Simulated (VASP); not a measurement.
# As2Pt (Pa-3) in VASP: single point with PBE

Aim: the single point of As2Pt with PBE.

Program: VASP 6.6.1. These are calculated values, not measurements. Logs are shortened: lines on timing, memory, paths and dates and some standing lists are left out, and cuts for length are marked.

## (1) The cell of the first run

The structure is cubic, space group Pa-3 (No. 205). The conventional cell has a = 6.009 Å, b = 6.009 Å, c = 6.009 Å, α = 90.00°, β = 90.00°, γ = 90.00°. As (site symmetry 3) has 1 As at 2.41 Å and 3 Pt at 2.51 Å within 3.2 Å. Pt (site symmetry -3) has 6 As at 2.51 Å within 3.3 Å.

## (2) Single point, PBE, non-collinear spin, zero start, spin-orbit coupling

INCAR reads:

```
PREC = Accurate
ENCUT = 500
EDIFF = 1E-6
ISMEAR = -1
SIGMA = 0.02
LREAL = F
LASPH = T
NELM = 200
ALGO = Normal
ISIF = 2
LWAVE = F
LCHARG = F
MAGMOM = 0 0 0 0 0 0 0 0 0 0 0 0 0 0 0 0 0 0 0 0 0 0 0 0 0 0 0 0 0 0 0 0 0 0 0 0
LORBIT = 11
LSORBIT = T
GGA_COMPAT = F
LORBMOM = T
LMAXMIX = 4
GGA = PE
NBANDS = 102
```

KPOINTS reads:

```
regular mesh
0
Gamma
  4 4 4
```

POSCAR reads:

```
As2Pt
1.0
    6.0093797585      0.0000000000      0.0000000000
    0.0000000000      6.0093797585      0.0000000000
    0.0000000000      0.0000000000      6.0093797585
As Pt
8 4
Direct
    0.3840512993      0.3840512993      0.3840512993
    0.1159487007      0.6159487007      0.8840512993
    0.8840512993      0.1159487007      0.6159487007
    0.6159487007      0.8840512993      0.1159487007
    0.6159487007      0.6159487007      0.6159487007
    0.8840512993      0.3840512993      0.1159487007
    0.1159487007      0.8840512993      0.3840512993
    0.3840512993      0.1159487007      0.8840512993
    0.0000000000      0.0000000000      0.0000000000
    0.5000000000      0.0000000000      0.5000000000
    0.5000000000      0.5000000000      0.0000000000
    0.0000000000      0.5000000000      0.5000000000
```

Potentials or basis: VASP PAW PBE potentials, release 64 (As, Pt).

Run with:

```
$ cat potpaw_PBE.64/As/POTCAR potpaw_PBE.64/Pt/POTCAR > POTCAR
$ mpirun -np 1 vasp_ncl > vasp.out
```

OUTCAR:

```text
PREC = Accurate
   ENCUT = 500
   EDIFF = 1E-6
   ISMEAR = -1
   LREAL = F
   LASPH = T
   NELM = 200
   ISIF = 2
   LORBIT = 11
   LSORBIT = T
   GGA = PE

 ion  position               nearest neighbor table
   1  0.384  0.384  0.384-   5 2.41  10 2.51  12 2.51  11 2.51
   2  0.116  0.616  0.884-   6 2.41   9 2.51  11 2.51  12 2.51
   3  0.884  0.116  0.616-   7 2.41  10 2.51  12 2.51   9 2.51
   4  0.616  0.884  0.116-   8 2.41   9 2.51  11 2.51  10 2.51
   5  0.616  0.616  0.616-   1 2.41  10 2.51  12 2.51  11 2.51
   6  0.884  0.384  0.116-   2 2.41   9 2.51  11 2.51  12 2.51
   7  0.116  0.884  0.384-   3 2.41  10 2.51  12 2.51   9 2.51
   8  0.384  0.116  0.884-   4 2.41   9 2.51  11 2.51  10 2.51
   9  0.000  0.000  0.000-   2 2.51   4 2.51   6 2.51   8 2.51   7 2.51   3 2.51
  10  0.500  0.000  0.500-   1 2.51   3 2.51   5 2.51   7 2.51   4 2.51   8 2.51
  11  0.500  0.500  0.000-   2 2.51   4 2.51   6 2.51   8 2.51   1 2.51   5 2.51
  12  0.000  0.500  0.500-   1 2.51   3 2.51   5 2.51   7 2.51   6 2.51   2 2.51

  LATTYP: Found a simple cubic cell.
 ALAT       =     6.0093797585

  Lattice vectors:

 A1 = (   6.0093797585,   0.0000000000,   0.0000000000)
 A2 = (   0.0000000000,   6.0093797585,   0.0000000000)
 A3 = (   0.0000000000,   0.0000000000,   6.0093797585)

Analysis of symmetry for initial positions (statically):
=====================================================================
 Subroutine PRICEL returns:
 Original cell was already a primitive cell.

 Routine SETGRP: Setting up the symmetry group for a
 simple cubic supercell.

 Subroutine GETGRP returns: Found 24 space group operations
 (whereof  6 operations were pure point group operations)
 out of a pool of 48 trial point group operations.

The static configuration has the point symmetry S_6 .
 The point group associated with its full space group is T_h .

Analysis of symmetry for dynamics (positions and initial velocities):
=====================================================================
 Subroutine PRICEL returns:
 Original cell was already a primitive cell.

 Routine SETGRP: Setting up the symmetry group for a
 simple cubic supercell.

 Subroutine GETGRP returns: Found 24 space group operations
 (whereof  6 operations were pure point group operations)
 out of a pool of 48 trial point group operations.

The dynamic configuration has the point symmetry S_6 .
 The point group associated with its full space group is T_h .

Analysis of structural, dynamic, and magnetic symmetry:
=====================================================================
 Subroutine PRICEL returns:
 Original cell was already a primitive cell.

 Routine SETGRP: Setting up the symmetry group for a
 simple cubic supercell.

 Subroutine GETGRP returns: Found 24 space group operations
 (whereof  6 operations were pure point group operations)
 out of a pool of 48 trial point group operations.

The overall configuration has the point symmetry S_6 .
 The point group associated with its full space group is T_h .

 Subroutine INISYM returns: Found 24 space group operations
 (whereof  6 operations are pure point group operations),
 and found     1 'primitive' translations

----------------------------------------------------------------------------------------

                                     Primitive cell

  volume of cell :     217.0146

  direct lattice vectors                    reciprocal lattice vectors
     6.009379758  0.000000000  0.000000000     0.166406524  0.000000000  0.000000000
     0.000000000  6.009379758  0.000000000     0.000000000  0.166406524  0.000000000
     0.000000000  0.000000000  6.009379758     0.000000000  0.000000000  0.166406524

  length of vectors
     6.009379758  6.009379758  6.009379758     0.166406524  0.166406524  0.166406524

  position of ions in fractional coordinates (direct lattice)
     0.384051299  0.384051299  0.384051299
     0.115948701  0.615948701  0.884051299
     0.884051299  0.115948701  0.615948701
     0.615948701  0.884051299  0.115948701
     0.615948701  0.615948701  0.615948701
     0.884051299  0.384051299  0.115948701
     0.115948701  0.884051299  0.384051299
     0.384051299  0.115948701  0.884051299
     0.000000000  0.000000000  0.000000000
     0.500000000  0.000000000  0.500000000
     0.500000000  0.500000000  0.000000000
     0.000000000  0.500000000  0.500000000

  ion indices of the primitive-cell ions
   primitive index   ion index
                 1           1
                 2           2
                 3           3
                 4           4
                 5           5
                 6           6
[... 1200 lines left out ...]
      3.00469      0.00000      3.00469         0.000000      0.000000     -0.000000
      3.00469      3.00469      0.00000         0.000000      0.000000     -0.000000
      0.00000      3.00469      3.00469         0.000000      0.000000     -0.000000
 -----------------------------------------------------------------------------------
    total drift:                               -0.000000      0.000000     -0.000000

  FREE ENERGIE OF THE ION-ELECTRON SYSTEM (eV)
  ---------------------------------------------------
  free  energy   TOTEN  =       -69.4566285617 eV

  energy  without entropy=      -69.4566267427  energy(sigma->0) =      -69.45662765

 orbital moment (x)

 # of ion     p       d       tot
 ----------------------------------------
  1         0.000   0.000   0.000
  2        -0.000  -0.000  -0.000
  3         0.000   0.000   0.000
  4        -0.000  -0.000  -0.000
  5         0.000   0.000   0.000
  6        -0.000  -0.000  -0.000
  7         0.000   0.000   0.000
  8        -0.000  -0.000  -0.000
  9        -0.000  -0.000  -0.000
 10         0.000   0.000   0.000
 11        -0.000  -0.000  -0.000
 12         0.000   0.000   0.000
 ----------------------------------------
           -0.000  -0.000  -0.000

 orbital moment (y)

 # of ion     p       d       tot
 ----------------------------------------
  1         0.000   0.000   0.000
  2        -0.000  -0.000  -0.000
  3        -0.000  -0.000  -0.000
  4         0.000   0.000   0.000
  5         0.000   0.000   0.000
  6        -0.000  -0.000  -0.000
  7        -0.000  -0.000  -0.000
  8         0.000   0.000   0.000
  9        -0.000  -0.000  -0.000
 10         0.000   0.000   0.000
 11         0.000   0.000   0.000
 12        -0.000  -0.000  -0.000
 ----------------------------------------
           -0.000   0.000   0.000

 orbital moment (z)

 # of ion     p       d       tot
 ----------------------------------------
  1         0.000   0.000   0.000
  2         0.000   0.000   0.000
  3        -0.000  -0.000  -0.000
  4        -0.000  -0.000  -0.000
  5         0.000   0.000   0.000
  6         0.000   0.000   0.000
  7        -0.000  -0.000  -0.000
  8        -0.000  -0.000  -0.000
  9        -0.000  -0.000  -0.000
 10        -0.000  -0.000  -0.000
 11         0.000   0.000   0.000
 12         0.000   0.000   0.000
 ----------------------------------------
           -0.000   0.000   0.000

 Spin-Orbit-Coupling matrix elements

 Ion:    1  E_soc:     -0.0258273
 l=   1
     0.0000000    -0.0042769    -0.0042769
    -0.0042769     0.0000000    -0.0042769
    -0.0042769    -0.0042769     0.0000000
 l=   2
     0.0000000     0.0000013     0.0000000     0.0000013    -0.0000290
     0.0000013     0.0000000    -0.0000216     0.0000013    -0.0000074
     0.0000000    -0.0000216     0.0000000    -0.0000219     0.0000000
     0.0000013     0.0000013    -0.0000219     0.0000000    -0.0000071
    -0.0000290    -0.0000074     0.0000000    -0.0000071     0.0000000
 l=   3
     0.0000000     0.0000000     0.0000000     0.0000000     0.0000000     0.0000000     0.0000000
     0.0000000     0.0000000     0.0000000     0.0000000     0.0000000     0.0000000     0.0000000
     0.0000000     0.0000000     0.0000000     0.0000000     0.0000000     0.0000000     0.0000000
     0.0000000     0.0000000     0.0000000     0.0000000     0.0000000     0.0000000     0.0000000
[... 209 lines left out ...]
 l=   2
     0.0000000    -0.0154328     0.0000000    -0.0154328    -0.0637843
    -0.0154328     0.0000000    -0.0481188    -0.0154328    -0.0156656
     0.0000000    -0.0481188     0.0000000    -0.0475577     0.0000000
    -0.0154328    -0.0154328    -0.0475577     0.0000000    -0.0162266
    -0.0637843    -0.0156656     0.0000000    -0.0162266     0.0000000
 l=   3
     0.0000000     0.0000000     0.0000000     0.0000000     0.0000000     0.0000000     0.0000000
     0.0000000     0.0000000     0.0000000     0.0000000     0.0000000     0.0000000     0.0000000
     0.0000000     0.0000000     0.0000000     0.0000000     0.0000000     0.0000000     0.0000000
     0.0000000     0.0000000     0.0000000     0.0000000     0.0000000     0.0000000     0.0000000
     0.0000000     0.0000000     0.0000000     0.0000000     0.0000000     0.0000000     0.0000000
     0.0000000     0.0000000     0.0000000     0.0000000     0.0000000     0.0000000     0.0000000
     0.0000000     0.0000000     0.0000000     0.0000000     0.0000000     0.0000000     0.0000000

 total charge

# of ion       s       p       d       tot
------------------------------------------
    1        1.231   1.453   0.076   2.760
    2        1.231   1.453   0.076   2.760
    3        1.231   1.453   0.076   2.760
    4        1.231   1.453   0.076   2.760
    5        1.231   1.453   0.076   2.760
    6        1.231   1.453   0.076   2.760
    7        1.231   1.453   0.076   2.760
    8        1.231   1.453   0.076   2.760
    9        0.708   0.792   8.007   9.507
   10        0.708   0.792   8.007   9.507
   11        0.708   0.792   8.007   9.507
   12        0.708   0.792   8.007   9.507
--------------------------------------------------
tot         12.682  14.788  32.639  60.109

 magnetization (x)

# of ion       s       p       d       tot
------------------------------------------
    1        0.000   0.000   0.000   0.000
    2       -0.000  -0.000  -0.000  -0.000
    3        0.000   0.000   0.000   0.000
    4       -0.000  -0.000  -0.000  -0.000
    5        0.000   0.000   0.000   0.000
    6       -0.000  -0.000  -0.000  -0.000
    7        0.000   0.000   0.000   0.000
    8       -0.000  -0.000  -0.000  -0.000
    9        0.000   0.000   0.000   0.000
   10       -0.000  -0.000  -0.000  -0.000
   11        0.000   0.000   0.000   0.000
   12       -0.000  -0.000  -0.000  -0.000
--------------------------------------------------
tot         -0.000   0.000   0.000  -0.000

 magnetization (y)

# of ion       s       p       d       tot
------------------------------------------
    1        0.000   0.000   0.000   0.000
    2       -0.000  -0.000  -0.000  -0.000
    3       -0.000  -0.000  -0.000  -0.000
    4        0.000   0.000   0.000   0.000
    5        0.000   0.000   0.000   0.000
    6       -0.000  -0.000  -0.000  -0.000
    7       -0.000  -0.000  -0.000  -0.000
    8        0.000   0.000   0.000   0.000
    9        0.000   0.000   0.000   0.000
   10       -0.000  -0.000  -0.000  -0.000
   11       -0.000  -0.000  -0.000  -0.000
   12        0.000   0.000   0.000   0.000
--------------------------------------------------
tot          0.000  -0.000   0.000  -0.000

 magnetization (z)

# of ion       s       p       d       tot
------------------------------------------
    1        0.000   0.000   0.000   0.000
    2        0.000   0.000   0.000   0.000
    3       -0.000  -0.000  -0.000  -0.000
    4       -0.000  -0.000  -0.000  -0.000
    5        0.000   0.000   0.000   0.000
    6        0.000   0.000   0.000   0.000
    7       -0.000  -0.000  -0.000  -0.000
    8       -0.000  -0.000  -0.000  -0.000
    9        0.000   0.000   0.000   0.000
   10        0.000   0.000   0.000   0.000
   11       -0.000  -0.000  -0.000  -0.000
   12       -0.000  -0.000  -0.000  -0.000
--------------------------------------------------
tot         -0.000  -0.000   0.000  -0.000
```

It took 16 min on 1 thread of Oxide Virtual Turin-like, shared host; peak memory 0.88 GiB.

Results:

* Free energy: -69.4566 eV
* Pressure: 3.6 GPa
* Largest force: 0.188 eV/Å
* Net moment: 0.00 μB per cell
* Valence electrons inside the program's atomic spheres: As 2.76; Pt 9.51

Forces on the atoms (eV/Å):
```
As  -0.109 -0.109 -0.109
As   0.109  0.109 -0.109
As  -0.109  0.109  0.109
As   0.109 -0.109  0.109
As   0.109  0.109  0.109
As  -0.109 -0.109  0.109
As   0.109 -0.109 -0.109
As  -0.109  0.109 -0.109
Pt   0.000  0.000  0.000
Pt   0.000  0.000  0.000
Pt   0.000  0.000  0.000
Pt   0.000  0.000  0.000
```

Moments on the atoms (μB; x, y, z):
```
As  0.00 0.00 0.00
As  0.00 0.00 0.00
As  0.00 0.00 0.00
As  0.00 0.00 0.00
As  0.00 0.00 0.00
As  0.00 0.00 0.00
As  0.00 0.00 0.00
As  0.00 0.00 0.00
Pt  0.00 0.00 0.00
Pt  0.00 0.00 0.00
Pt  0.00 0.00 0.00
Pt  0.00 0.00 0.00
```

Caveat: the cell stands under pressure.
